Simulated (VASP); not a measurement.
# Be3Cl (P4/mmm) in VASP: single point with PBE

Aim: the single point of Be3Cl with PBE.

Everything below comes from runs of VASP 6.6.1. Logs are shortened: lines on timing, memory, paths and dates and some standing lists are left out, and cuts for length are marked.

## 1. The cell of the first run

The structure is tetragonal, space group P4/mmm (No. 123). Conventional cell: a = 2.598 Å, b = 2.598 Å, c = 7.787 Å, α = 90.00°, β = 90.00°, γ = 90.00°. Be (site symmetry 4mm) has 9 Be at 2.18 to 2.60 Å within 2.9 Å. Be (site symmetry 4/mmm) has 12 Be at 2.18 to 2.60 Å within 2.9 Å. Within 3.4 Å of Cl (site symmetry 4/mmm) lie 4 Cl at 2.60 Å and 8 Be at 3.29 Å.

The cell was generated, and may not be a known phase.

## 2. Single point, PBE

File INCAR:

```
PREC = Accurate ; ENCUT = 600
EDIFF = 1E-6 ; ISMEAR = 0
SIGMA = 0.2 ; LREAL = F
LASPH = T ; NELM = 120
ALGO = Normal ; ISIF = 2
LWAVE = F ; LCHARG = F
GGA = PE ; NBANDS = 14
GGA_COMPAT = F
```

File KPOINTS:

```
Automatic mesh
0
Gamma
  8 8 3
```

File POSCAR:

```
Be3Cl
1.0
    2.5980030410      0.0000000000      0.0000000000
    0.0000000000      2.5980030410      0.0000000000
    0.0000000000      0.0000000000      7.7872747422
Be Cl
3 1
Direct
    0.5000000000      0.5000000000      0.6499594695
    0.0000000000      0.0000000000      0.5000000000
    0.5000000000      0.5000000000      0.3500405305
    0.0000000000      0.0000000000      0.0000000000
```

Potentials or basis: VASP PAW PBE potentials, release 64 (Be, Cl).

On the command line:

```console
$ cat potpaw_PBE.64/Be/POTCAR potpaw_PBE.64/Cl/POTCAR > POTCAR
$ mpirun -np 1 vasp_std > vasp.out
```

OUTCAR:

```text
PREC = Accurate
   ENCUT = 600
   EDIFF = 1E-6
   ISMEAR = 0
   LREAL = F
   LASPH = T
   NELM = 120
   ISIF = 2
   GGA = PE

 ion  position               nearest neighbor table
   1  0.500  0.500  0.650-   2 2.18   2 2.18   2 2.18   2 2.18   3 2.34
   2  0.000  0.000  0.500-   1 2.18   3 2.18   1 2.18   3 2.18   1 2.18   3 2.18   1 2.18   3 2.18

   3  0.500  0.500  0.350-   2 2.18   2 2.18   2 2.18   2 2.18   1 2.34
   4  0.000  0.000  0.000-

  LATTYP: Found a simple tetragonal cell.
 ALAT       =     2.5980030410
 C/A-ratio  =     2.9974078626

  Lattice vectors:

 A1 = (   2.5980030410,   0.0000000000,   0.0000000000)
 A2 = (   0.0000000000,   2.5980030410,   0.0000000000)
 A3 = (   0.0000000000,   0.0000000000,   7.7872747422)

Analysis of symmetry for initial positions (statically):
=====================================================================
 Subroutine PRICEL returns:
 Original cell was already a primitive cell.

 Routine SETGRP: Setting up the symmetry group for a
 simple tetragonal supercell.

 Subroutine GETGRP returns: Found 16 space group operations
 (whereof 16 operations were pure point group operations)
 out of a pool of 16 trial point group operations.

The static configuration has the point symmetry D_4h.

Analysis of symmetry for dynamics (positions and initial velocities):
=====================================================================
 Subroutine PRICEL returns:
 Original cell was already a primitive cell.

 Routine SETGRP: Setting up the symmetry group for a
 simple tetragonal supercell.

 Subroutine GETGRP returns: Found 16 space group operations
 (whereof 16 operations were pure point group operations)
 out of a pool of 16 trial point group operations.

The dynamic configuration has the point symmetry D_4h.

 Subroutine INISYM returns: Found 16 space group operations
 (whereof 16 operations are pure point group operations),
 and found     1 'primitive' translations

----------------------------------------------------------------------------------------

                                     Primitive cell

  volume of cell :      52.5611

  direct lattice vectors                    reciprocal lattice vectors
     2.598003041  0.000000000  0.000000000     0.384911020  0.000000000  0.000000000
     0.000000000  2.598003041  0.000000000     0.000000000  0.384911020  0.000000000
     0.000000000  0.000000000  7.787274742     0.000000000  0.000000000  0.128414629

  length of vectors
     2.598003041  2.598003041  7.787274742     0.384911020  0.384911020  0.128414629

  position of ions in fractional coordinates (direct lattice)
     0.500000000  0.500000000  0.649959469
     0.000000000  0.000000000  0.500000000
     0.500000000  0.500000000  0.350040531
     0.000000000  0.000000000  0.000000000

  ion indices of the primitive-cell ions
   primitive index   ion index
                 1           1
                 2           2
                 3           3
                 4           4

----------------------------------------------------------------------------------------

 KPOINTS: Automatic mesh

Automatic generation of k-mesh.
 Grid dimensions read from file:
 generate k-points for:    8    8    3

 Generating k-lattice:

  Cartesian coordinates                     Fractional coordinates (reciprocal lattice)
     0.048113877  0.000000000  0.000000000     0.125000000  0.000000000  0.000000000
     0.000000000  0.048113877  0.000000000     0.000000000  0.125000000  0.000000000
     0.000000000  0.000000000  0.042804876     0.000000000  0.000000000  0.333333333

  Length of vectors
     0.048113877  0.048113877  0.042804876

  Shift w.r.t. Gamma in fractional coordinates (k-lattice)
     0.000000000  0.000000000  0.000000000

 Subroutine IBZKPT returns following result:
 ===========================================

 Found     30 irreducible k-points:

 Following reciprocal coordinates:
            Coordinates               Weight
  0.000000  0.000000  0.000000      1.000000
  0.125000  0.000000  0.000000      4.000000
  0.250000  0.000000  0.000000      4.000000
  0.375000  0.000000  0.000000      4.000000
  0.500000  0.000000  0.000000      2.000000
  0.125000  0.125000  0.000000      4.000000
[... 16 lines left out ...]
  0.375000  0.125000  0.333333     16.000000
  0.500000  0.125000  0.333333      8.000000
 [... further k-points ...]
   k-points           NKPTS =     30   k-points in BZ     NKDIM =     30   number of bands    NBANDS=     14
   number of dos      NEDOS =    301   number of ions     NIONS =      4
   total plane-waves  NPLWV =  36864
   dimension x,y,z NGX =    24 NGY =   24 NGZ =   64
   dimension x,y,z NGXF=    48 NGYF=   48 NGZF=  128
   ions per type =               3   1
   NGX,Y,Z   is equivalent  to a cutoff of  15.36, 15.36, 13.66 a.u.
   NGXF,Y,Z  is equivalent  to a cutoff of  30.72, 30.72, 27.33 a.u.
 SYSTEM =  unknown system
   PREC   = accura    normal or accurate (medium, high low for compatibility)
   ISTART =      0    job   : 0-new  1-cont  2-samecut
   ICHARG =      2    charge: 1-file 2-atom 10-const
   ISPIN  =      1    spin polarized calculation?
   LNONCOLLINEAR =      F non collinear calculations
   LSORBIT =      F    spin-orbit coupling
   LASPH  =      T    aspherical Exc in radial PAW
   ENCUT  =  600.0 eV  44.10 Ry    6.64 a.u.   5.19  5.19 15.55*2*pi/ulx,y,z
   NELM   =    120;   NELMIN=  2; NELMDL= -5     # of ELM steps
   EDIFF  = 0.1E-05   stopping-criterion for ELM
   LREAL  =      F    real-space projection
   EDIFFG = 0.1E-04   stopping-criterion for IOM
   NSW    =      0    number of steps for IOM
   IBRION =     -1    ionic relax: 0-MD 1-quasi-New 2-CG
   NFREE  =      0    steps in history (QN), initial steepest desc. (CG)
   ISIF   =      2    stress and relaxation
   ISYM   =      2    0-nonsym 1-usesym 2-fastsym
   POTIM  = 0.5000    time-step for ionic-motion
   TEBEG  =    0.0;   TEEND  =   0.0 temperature during run
   PSTRESS=    0.0 pullay stress
   NELECT =      13.0000    total number of electrons
   NUPDOWN=      -1.0000    fix difference up-down
   EMIN   =  10.00;   EMAX   =-10.00  energy-range for DOS
   EFERMI =   0.00;   METHOD = LEGACY
   ISMEAR =     0;   SIGMA  =   0.20  broadening in eV -4-tet -1-fermi 0-gaus
   EFERMI_NEDOS =   21; number of points for ismear=-14 and -15
   IALGO  =     38    algorithm
   IMIX   =      4    mixing-type and parameters
     AMIX     =   0.40;   BMIX     =  1.00
     AMIX_MAG =   1.60;   BMIX_MAG =  1.00
  volume/ion in A,a.u.               =      13.14        88.68
  Fermi-wavevector in a.u.,A,eV,Ry     =   1.027624  1.941928 14.367910  1.056012
  Thomas-Fermi vector in A             =   2.161579
   LORBIT       =      0    0 simple, 1 ext, 2 COOP (PROOUT), +10 PAW based schemes
   GGA     = PE    functional components
   LHFCALC =     F    Hartree Fock is set to
   AEXX    =    0.0000 exact exchange contribution
   IVDW    =     0    specifies the selected vdW correction
   LEPSILON=     F    determine dielectric tensor
   LRPA    =     F    only Hartree local field effects (RPA)
 non-spin polarized calculation
 Gauss-broadening in eV      SIGMA  =   0.20
  energy-cutoff  :      600.00
  volume of cell :       52.56
 maximum number of plane-waves:      1776
 NGX is ok and might be reduce to    24

 number of electron      12.9999999 magnetization

 Free energy of the ion-electron system (eV)
  ---------------------------------------------------
  ext. energy  EPLUGINS =         0.00000000
  ---------------------------------------------------
  free energy    TOTEN  =       -10.97422610 eV

  energy without entropy =      -10.94669179  energy(sigma->0) =      -10.96045894

 E-fermi :   4.3863     XC(G=0):  -9.4984

 val. band max:        4.2611039600   @ k =   0.2500   0.1250   0.3333
 cond. band min:       4.4413627797   @ k =   0.5000   0.1250   0.0000
 fundamental gap:      0.1802588197
 Fermi energy:         4.3862780323

 k-point     1 :       0.0000    0.0000    0.0000
  band No.  band energies     occupation
      1     -12.8932      2.00000
      2      -5.0309      2.00000
      3      -2.3977      2.00000
      4       0.8763      2.00000
      5       3.0684      2.00000
      6       4.6928      0.03021
      7       4.6928      0.03021
      8       9.1395      0.00000
      9       9.9006      0.00000
     10       9.9006      0.00000
     11      14.0745      0.00000
     12      14.2474      0.00000
     13      14.2474      0.00000
     14      14.6614      0.00000

 k-point     2 :       0.1250    0.0000    0.0000
  band No.  band energies     occupation
      1     -12.6695      2.00000
      2      -4.7773      2.00000
      3      -2.1343      2.00000
      4       1.0766      2.00000
      5       2.9421      2.00000
      6       3.5579      2.00000
      7       4.8227      0.00203
      8       7.9257      0.00000
      9       9.1369      0.00000
     10      10.2163      0.00000
     11      12.5674      0.00000
     12      14.4954      0.00000
     13      14.6216      0.00000
     14      15.8138      0.00000
[... 343 lines left out ...]
      1     -11.0599      2.00000
      2      -2.5617      2.00000
      3      -1.5782      2.00000
      4       0.3296      2.00000
      5       1.5362      2.00000
      6       2.1054      2.00000
      7       4.2283      1.73599
      8       6.1351      0.00000
      9       6.6152      0.00000
     10      10.5644      0.00000
     11      11.0399      0.00000
     12      12.5772      0.00000
     13      14.6885      0.00000
     14      15.2233      0.00000

 k-point    24 :       0.5000    0.1250    0.3333
  band No.  band energies     occupation
      1     -10.6598      2.00000
      2      -2.4891      2.00000
      3      -1.0754      2.00000
      4      -0.4923      2.00000
      5       1.2205      2.00000
      6       2.5861      2.00000
      7       4.4473      0.66634
      8       5.1108      0.00000
      9       6.4840      0.00000
     10      11.3606      0.00000
     11      11.6404      0.00000
     12      12.5088      0.00000
     13      13.7455      0.00000
     14      14.3594      0.00000

 [... further k-points ...]

------------------------ aborting loop because EDIFF is reached ----------------------------------------

  FORCE on cell =-STRESS in cart. coord.  units (eV):
  Direction    XX          YY          ZZ          XY          YZ          ZX
  --------------------------------------------------------------------------------------
  -------------------------------------------------------------------------------------
  Total       -0.1135208     -0.1135208      0.0450588      0.0000000      0.0000000      0.0000000
  in kB       -3.4603580     -3.4603580      1.3734903      0.0000000      0.0000000      0.0000000
  external PRESSURE =      -1.8490753 kB  Pullay stress =       0.0000000 kB

 VOLUME and BASIS-vectors are now :
 -----------------------------------------------------------------------------
  energy-cutoff  :      600.00
  volume of cell :       52.56
      direct lattice vectors                 reciprocal lattice vectors
     2.598003041  0.000000000  0.000000000     0.384911020  0.000000000  0.000000000
     0.000000000  2.598003041  0.000000000     0.000000000  0.384911020  0.000000000
     0.000000000  0.000000000  7.787274742     0.000000000  0.000000000  0.128414629

 POSITION                                       TOTAL-FORCE (eV/Angst)
 -----------------------------------------------------------------------------------
      1.29900      1.29900      5.06141         0.000000     -0.000000      0.003273
      0.00000      0.00000      3.89364         0.000000     -0.000000      0.000000
      1.29900      1.29900      2.72586         0.000000      0.000000     -0.003273
      0.00000      0.00000      0.00000         0.000000     -0.000000      0.000000
 -----------------------------------------------------------------------------------
    total drift:                                0.000000      0.000000     -0.000000

  FREE ENERGIE OF THE ION-ELECTRON SYSTEM (eV)
  ---------------------------------------------------
  free  energy   TOTEN  =       -10.9742260951 eV

  energy  without entropy=      -10.9466917948  energy(sigma->0) =      -10.96045894
```

It took 14 s on 1 thread of Intel Xeon 8481C, shared host; peak memory 0.18 GiB.

What came out:

* Free energy: -10.9742 eV
* Pressure: -0.2 GPa
* Largest force: 0.003 eV/Å
* Band gap on the k mesh: zero (an odd number of electrons rules out a gap without spin polarisation)

Forces in eV/Å, atoms in the order of the input:
```
Be   0.000  0.000  0.003
Be   0.000  0.000  0.000
Be   0.000  0.000 -0.003
Cl   0.000  0.000  0.000
```

The gap in the log of VASP goes by the Fermi energy; the results here count the filled bands.